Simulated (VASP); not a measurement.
# MgS (F-43m) in VASP: a series of runs

The runs below take MgS through single point, with PBEsol.

All numbers are computed with VASP 6.6.1; they aren't measurements. Logs are shortened: lines on timing, memory, paths and dates and some standing lists are left out, and cuts for length are marked.

### 1 The cell of the first run

It takes space group F-43m (No. 216, cubic). Conventional cell: a = 5.652 Å, b = 5.652 Å, c = 5.652 Å, α = 90.00°, β = 90.00°, γ = 90.00°. Mg (site symmetry -43m) has 4 S at 2.45 Å within 3.2 Å. Within 3.2 Å of S (site symmetry -43m) lie 4 Mg at 2.45 Å.

### 2 Single point, PBEsol

File INCAR:

```
SYSTEM = MgS
PREC = Accurate ; ENCUT = 600
EDIFF = 1E-6 ; ISMEAR = 0
SIGMA = 0.02 ; LREAL = .False.
LASPH = .True. ; NELM = 120
ALGO = Normal ; ISIF = 2
LWAVE = .False. ; LCHARG = .False.
GGA = PS ; NBANDS = 11
GGA_COMPAT = .False.
```

File KPOINTS:

```
Automatic mesh
0
Gamma
  8 8 8
  0 0 0
```

File POSCAR:

```
MgS
1.0
    0.0000000000      2.8257734648      2.8257734648
    2.8257734648      0.0000000000      2.8257734648
    2.8257734648      2.8257734648      0.0000000000
Mg S
1 1
Direct
    0.0000000000      0.0000000000      0.0000000000
    0.2500000000      0.2500000000      0.2500000000
```

Potentials or basis: VASP PAW PBE potentials, release 64 (Mg, S).

On the command line:

```
$ cat potpaw_PBE.64/Mg/POTCAR potpaw_PBE.64/S/POTCAR > POTCAR
$ mpirun -np 1 vasp_std > vasp.out
```

OUTCAR:

```text
SYSTEM = MgS
   PREC = Accurate
   ENCUT = 600
   EDIFF = 1E-6
   ISMEAR = 0
   LREAL = .False.
   LASPH = .True.
   NELM = 120
   ISIF = 2
   GGA = PS

 ion  position               nearest neighbor table
   1  0.000  0.000  0.000-   2 2.45   2 2.45   2 2.45   2 2.45
   2  0.250  0.250  0.250-   1 2.45   1 2.45   1 2.45   1 2.45

  LATTYP: Found a face centered cubic cell.
 ALAT       =     5.6515469296

  Lattice vectors:

 A1 = (   0.0000000000,   2.8257734648,   2.8257734648)
 A2 = (   2.8257734648,   0.0000000000,   2.8257734648)
 A3 = (   2.8257734648,   2.8257734648,   0.0000000000)

Analysis of symmetry for initial positions (statically):
=====================================================================
 Subroutine PRICEL returns:
 Original cell was already a primitive cell.

 Routine SETGRP: Setting up the symmetry group for a
 face centered cubic supercell.

 Subroutine GETGRP returns: Found 24 space group operations
 (whereof 24 operations were pure point group operations)
 out of a pool of 48 trial point group operations.

The static configuration has the point symmetry T_d .

Analysis of symmetry for dynamics (positions and initial velocities):
=====================================================================
 Subroutine PRICEL returns:
 Original cell was already a primitive cell.

 Routine SETGRP: Setting up the symmetry group for a
 face centered cubic supercell.

 Subroutine GETGRP returns: Found 24 space group operations
 (whereof 24 operations were pure point group operations)
 out of a pool of 48 trial point group operations.

The dynamic configuration has the point symmetry T_d .

 Subroutine INISYM returns: Found 24 space group operations
 (whereof 24 operations are pure point group operations),
 and found     1 'primitive' translations

----------------------------------------------------------------------------------------

                                     Primitive cell

  volume of cell :      45.1276

  direct lattice vectors                    reciprocal lattice vectors
     0.000000000  2.825773465  2.825773465    -0.176942705  0.176942705  0.176942705
     2.825773465  0.000000000  2.825773465     0.176942705 -0.176942705  0.176942705
     2.825773465  2.825773465  0.000000000     0.176942705  0.176942705 -0.176942705

  length of vectors
     3.996247158  3.996247158  3.996247158     0.306473755  0.306473755  0.306473755

  position of ions in fractional coordinates (direct lattice)
     0.000000000  0.000000000  0.000000000
     0.250000000  0.250000000  0.250000000

[... 85 lines left out ...]
   TEBEG  =    0.0;   TEEND  =   0.0 temperature during run
   PSTRESS=    0.0 pullay stress
   NELECT =       8.0000    total number of electrons
   NUPDOWN=      -1.0000    fix difference up-down
   EMIN   =  10.00;   EMAX   =-10.00  energy-range for DOS
   EFERMI =   0.00;   METHOD = LEGACY
   ISMEAR =     0;   SIGMA  =   0.02  broadening in eV -4-tet -1-fermi 0-gaus
   EFERMI_NEDOS =   21; number of points for ismear=-14 and -15
   IALGO  =     38    algorithm
   IMIX   =      4    mixing-type and parameters
     AMIX     =   0.40;   BMIX     =  1.00
     AMIX_MAG =   1.60;   BMIX_MAG =  1.00
  volume/ion in A,a.u.               =      22.56       152.27
  Fermi-wavevector in a.u.,A,eV,Ry     =   0.919653  1.737893 11.507294  0.845762
  Thomas-Fermi vector in A             =   2.044871
   LORBIT       =      0    0 simple, 1 ext, 2 COOP (PROOUT), +10 PAW based schemes
   GGA     = PS    functional components
   LHFCALC =     F    Hartree Fock is set to
   AEXX    =    0.0000 exact exchange contribution
   IVDW    =     0    specifies the selected vdW correction
   LEPSILON=     F    determine dielectric tensor
   LRPA    =     F    only Hartree local field effects (RPA)
 non-spin polarized calculation
 Gauss-broadening in eV      SIGMA  =   0.02
  energy-cutoff  :      600.00
  volume of cell :       45.13
 maximum number of plane-waves:      1540
   NGX = 15   NGY = 15   NGZ = 15

 number of electron       8.0000000 magnetization

 Free energy of the ion-electron system (eV)
  ---------------------------------------------------
  ext. energy  EPLUGINS =         0.00000000
  ---------------------------------------------------
  free energy    TOTEN  =        -8.91806681 eV

  energy without entropy =       -8.91806681  energy(sigma->0) =       -8.91806681

 E-fermi :   1.1638     XC(G=0):  -8.5979

 val. band max:        1.0352197551   @ k =   0.0000   0.0000   0.0000
 cond. band min:       4.3580578945   @ k =   0.0000   0.0000   0.0000
 fundamental gap:      3.3228381395
 Fermi energy:         1.1637711742

 k-point     1 :       0.0000    0.0000    0.0000
  band No.  band energies     occupation
      1     -10.2521      2.00000
      2       1.0352      2.00000
      3       1.0352      2.00000
      4       1.0352      2.00000
      5       4.3581      0.00000
      6       8.9219      0.00000
      7       8.9219      0.00000
      8       8.9219      0.00000
      9      11.8304      0.00000
     10      11.8304      0.00000
     11      14.6267      0.00000
[... 309 lines left out ...]
 k-point    24 :      -0.3750    0.2500    0.1250
  band No.  band energies     occupation
      1      -9.4365      2.00000
      2      -1.8048      2.00000
      3      -0.2933      2.00000
      4       0.3726      2.00000
      5       6.9672      0.00000
      6       7.4307      0.00000
      7       9.7156      0.00000
      8       9.8099      0.00000
      9      12.3739      0.00000
     10      13.7906      0.00000
     11      15.2124      0.00000

 [... further k-points ...]

------------------------ aborting loop because EDIFF is reached ----------------------------------------

  FORCE on cell =-STRESS in cart. coord.  units (eV):
  Direction    XX          YY          ZZ          XY          YZ          ZX
  --------------------------------------------------------------------------------------
  -------------------------------------------------------------------------------------
  Total       -0.0181503     -0.0181503     -0.0181503     -0.0000000      0.0000000      0.0000000
  in kB       -0.6443969     -0.6443969     -0.6443969     -0.0000000      0.0000000      0.0000000
  external PRESSURE =      -0.6443969 kB  Pullay stress =       0.0000000 kB

 VOLUME and BASIS-vectors are now :
 -----------------------------------------------------------------------------
  energy-cutoff  :      600.00
  volume of cell :       45.13
      direct lattice vectors                 reciprocal lattice vectors
     0.000000000  2.825773465  2.825773465    -0.176942705  0.176942705  0.176942705
     2.825773465  0.000000000  2.825773465     0.176942705 -0.176942705  0.176942705
     2.825773465  2.825773465  0.000000000     0.176942705  0.176942705 -0.176942705

 POSITION                                       TOTAL-FORCE (eV/Angst)
 -----------------------------------------------------------------------------------
      0.00000      0.00000      0.00000        -0.000000     -0.000000     -0.000000
      1.41289      1.41289      1.41289         0.000000      0.000000      0.000000
 -----------------------------------------------------------------------------------
    total drift:                               -0.000000     -0.000000     -0.000000

  FREE ENERGIE OF THE ION-ELECTRON SYSTEM (eV)
  ---------------------------------------------------
  free  energy   TOTEN  =        -8.9180668116 eV

  energy  without entropy=       -8.9180668116  energy(sigma->0) =       -8.91806681
```

OSZICAR:

```text
N       E                     dE             d eps       ncg     rms          rms(c)
DAV:   1     0.261185846964E+02    0.26119E+02   -0.36638E+03   646   0.646E+02
DAV:   2    -0.717243164683E+01   -0.33291E+02   -0.31644E+02   748   0.102E+02
DAV:   3    -0.938304075510E+01   -0.22106E+01   -0.22065E+01   805   0.288E+01
DAV:   4    -0.940133600578E+01   -0.18295E-01   -0.18293E-01   753   0.315E+00
DAV:   5    -0.940155228992E+01   -0.21628E-03   -0.21628E-03   797   0.343E-01    0.374E+00
DAV:   6    -0.895620147563E+01    0.44535E+00   -0.10951E+00   692   0.384E+00    0.272E+00
DAV:   7    -0.891686233273E+01    0.39339E-01   -0.23130E-01   754   0.191E+00    0.205E+00
DAV:   8    -0.891868912088E+01   -0.18268E-02   -0.14895E-02   722   0.739E-01    0.105E+00
DAV:   9    -0.891797968146E+01    0.70944E-03   -0.18274E-03   737   0.213E-01    0.359E-01
DAV:  10    -0.891805491414E+01   -0.75233E-04   -0.23250E-04   740   0.741E-02    0.314E-02
DAV:  11    -0.891806742717E+01   -0.12513E-04   -0.12247E-05   746   0.184E-02    0.513E-02
DAV:  12    -0.891806681157E+01    0.61560E-06   -0.13738E-06   769   0.513E-03
   1 F= -.89180668E+01 E0= -.89180668E+01  d E =-.755053E-22
```

stdout:

```text
POSCAR found type information on POSCAR MgS
 POSCAR found :  2 types and       2 ions
 scaLAPACK will be used
 -----------------------------------------------------------------------------
|                                                                             |
|                                                                             |
|     You enforced a specific xc type in the INCAR file but a different       |
|     I HOPE YOU KNOW WHAT YOU ARE DOING!                                     |
|                                                                             |
 -----------------------------------------------------------------------------

 LDA part: xc-table for (Slater+PW92), standard interpolation
 POSCAR, INCAR and KPOINTS ok, starting setup
 FFT: planning ... GRIDC
 FFT: planning ... GRID_SOFT
 FFT: planning ... GRID
 WAVECAR not read
 entering main loop
```

It took 19 s on 1 thread of Intel Xeon 8481C, shared host; peak memory 0.18 GiB.

What came out:

| Property | Result |
| --- | --- |
| Free energy | -8.9181 eV |
| Pressure | -0.1 GPa |
| Band gap on the k mesh | 3.32 eV |

Levels at points of the mesh, in eV from the valence-band top:
```csv
k point,band 1,band 2,band 3,band 4,band 5,band 6,band 7,band 8,band 9
"(0.00, 0.00, 0.00)",-11.29,0.00,0.00,0.00,3.32,7.89,7.89,7.89,10.80
"(0.50, 0.00, 0.00)",-10.59,-3.20,-0.33,-0.33,5.01,7.55,7.55,8.45,12.75
"(0.50, 0.50, 0.00)",-10.36,-2.87,-1.06,-1.06,3.71,5.55,11.08,12.20,12.20
```

Caveat: the PAW data sets were made with another functional, which shifts forces and pressure a little. A k mesh can miss the band edges.

### 3 Single point, PBEsol

File INCAR:

```
PREC     = Accurate       # precision mode
ENCUT    = 600            # plane-wave cutoff, eV
EDIFF    = 1E-6           # SCF threshold, eV
ISMEAR   = 0              # smearing method
SIGMA    = 0.02           # smearing width, eV
LREAL    = False          # projectors in reciprocal space
LASPH    = True           # aspherical terms in the spheres
NELM     = 120            # most SCF steps
ALGO     = Normal         # electronic algorithm
ISIF     = 2              # what is computed and relaxed
LWAVE    = False          # write WAVECAR
LCHARG   = False          # write CHGCAR
GGA      = PS             # functional
NBANDS   = 11             # bands
GGA_COMPAT= False
```

File KPOINTS:

```
regular mesh
0
Gamma
  8 8 8
```

POSCAR is that of step 2.

Potentials or basis: VASP PAW PBE potentials, release 64 (Mg, S).

On the command line:

```
$ cat potpaw_PBE.64/Mg/POTCAR potpaw_PBE.64/S/POTCAR > POTCAR
$ mpirun -np 1 vasp_std > vasp.out
```

OUTCAR:

```text
PREC = Accurate
   ENCUT = 600
   EDIFF = 1E-6
   ISMEAR = 0
   LREAL = False
   LASPH = True
   NELM = 120
   ISIF = 2
   GGA = PS

 ion  position               nearest neighbor table
   1  0.000  0.000  0.000-   2 2.45   2 2.45   2 2.45   2 2.45
   2  0.250  0.250  0.250-   1 2.45   1 2.45   1 2.45   1 2.45

  LATTYP: Found a face centered cubic cell.
 ALAT       =     5.6515469296

  Lattice vectors:

 A1 = (   0.0000000000,   2.8257734648,   2.8257734648)
 A2 = (   2.8257734648,   0.0000000000,   2.8257734648)
 A3 = (   2.8257734648,   2.8257734648,   0.0000000000)

Analysis of symmetry for initial positions (statically):
=====================================================================
 Subroutine PRICEL returns:
 Original cell was already a primitive cell.

 Routine SETGRP: Setting up the symmetry group for a
 face centered cubic supercell.

 Subroutine GETGRP returns: Found 24 space group operations
 (whereof 24 operations were pure point group operations)
 out of a pool of 48 trial point group operations.

The static configuration has the point symmetry T_d .
[... 170 lines left out ...]
      1     -10.2521      2.00000
      2       1.0352      2.00000
      3       1.0352      2.00000
      4       1.0352      2.00000
      5       4.3581      0.00000
      6       8.9219      0.00000
      7       8.9219      0.00000
      8       8.9219      0.00000
      9      11.8304      0.00000
     10      11.8304      0.00000
     11      14.6267      0.00000
[... 309 lines left out ...]
 k-point    24 :      -0.3750    0.2500    0.1250
  band No.  band energies     occupation
      1      -9.4365      2.00000
      2      -1.8048      2.00000
      3      -0.2933      2.00000
      4       0.3726      2.00000
      5       6.9672      0.00000
      6       7.4307      0.00000
      7       9.7156      0.00000
      8       9.8099      0.00000
      9      12.3739      0.00000
     10      13.7906      0.00000
     11      15.2124      0.00000

 [... further k-points ...]

------------------------ aborting loop because EDIFF is reached ----------------------------------------

  FORCE on cell =-STRESS in cart. coord.  units (eV):
  Direction    XX          YY          ZZ          XY          YZ          ZX
  --------------------------------------------------------------------------------------
  -------------------------------------------------------------------------------------
  Total       -0.0181503     -0.0181503     -0.0181503     -0.0000000      0.0000000      0.0000000
  in kB       -0.6443969     -0.6443969     -0.6443969     -0.0000000      0.0000000      0.0000000
  external PRESSURE =      -0.6443969 kB  Pullay stress =       0.0000000 kB

 VOLUME and BASIS-vectors are now :
 -----------------------------------------------------------------------------
  energy-cutoff  :      600.00
  volume of cell :       45.13
      direct lattice vectors                 reciprocal lattice vectors
     0.000000000  2.825773465  2.825773465    -0.176942705  0.176942705  0.176942705
     2.825773465  0.000000000  2.825773465     0.176942705 -0.176942705  0.176942705
     2.825773465  2.825773465  0.000000000     0.176942705  0.176942705 -0.176942705

 POSITION                                       TOTAL-FORCE (eV/Angst)
 -----------------------------------------------------------------------------------
      0.00000      0.00000      0.00000        -0.000000     -0.000000     -0.000000
      1.41289      1.41289      1.41289         0.000000      0.000000      0.000000
 -----------------------------------------------------------------------------------
    total drift:                               -0.000000     -0.000000     -0.000000

  FREE ENERGIE OF THE ION-ELECTRON SYSTEM (eV)
  ---------------------------------------------------
  free  energy   TOTEN  =        -8.9180668116 eV

  energy  without entropy=       -8.9180668116  energy(sigma->0) =       -8.91806681
```

OSZICAR:

```text
N       E                     dE             d eps       ncg     rms          rms(c)
DAV:   1     0.261185846964E+02    0.26119E+02   -0.36638E+03   646   0.646E+02
DAV:   2    -0.717243164683E+01   -0.33291E+02   -0.31644E+02   748   0.102E+02
DAV:   3    -0.938304075510E+01   -0.22106E+01   -0.22065E+01   805   0.288E+01
DAV:   4    -0.940133600578E+01   -0.18295E-01   -0.18293E-01   753   0.315E+00
DAV:   5    -0.940155228992E+01   -0.21628E-03   -0.21628E-03   797   0.343E-01    0.374E+00
DAV:   6    -0.895620147563E+01    0.44535E+00   -0.10951E+00   692   0.384E+00    0.272E+00
DAV:   7    -0.891686233273E+01    0.39339E-01   -0.23130E-01   754   0.191E+00    0.205E+00
DAV:   8    -0.891868912088E+01   -0.18268E-02   -0.14895E-02   722   0.739E-01    0.105E+00
DAV:   9    -0.891797968146E+01    0.70944E-03   -0.18274E-03   737   0.213E-01    0.359E-01
DAV:  10    -0.891805491414E+01   -0.75233E-04   -0.23250E-04   740   0.741E-02    0.314E-02
DAV:  11    -0.891806742717E+01   -0.12513E-04   -0.12247E-05   746   0.184E-02    0.513E-02
DAV:  12    -0.891806681157E+01    0.61560E-06   -0.13738E-06   769   0.513E-03
   1 F= -.89180668E+01 E0= -.89180668E+01  d E =-.755053E-22
```

It took 11 s on 1 thread of Intel Xeon (Emerald Rapids), shared host; peak memory 0.18 GiB.

What came out:

* Free energy: -8.9181 eV
* Pressure: -0.1 GPa
* Band gap on the k mesh: 3.32 eV

Caveat: the PAW data sets were made with another functional, which shifts forces and pressure a little. A k mesh can miss the band edges.
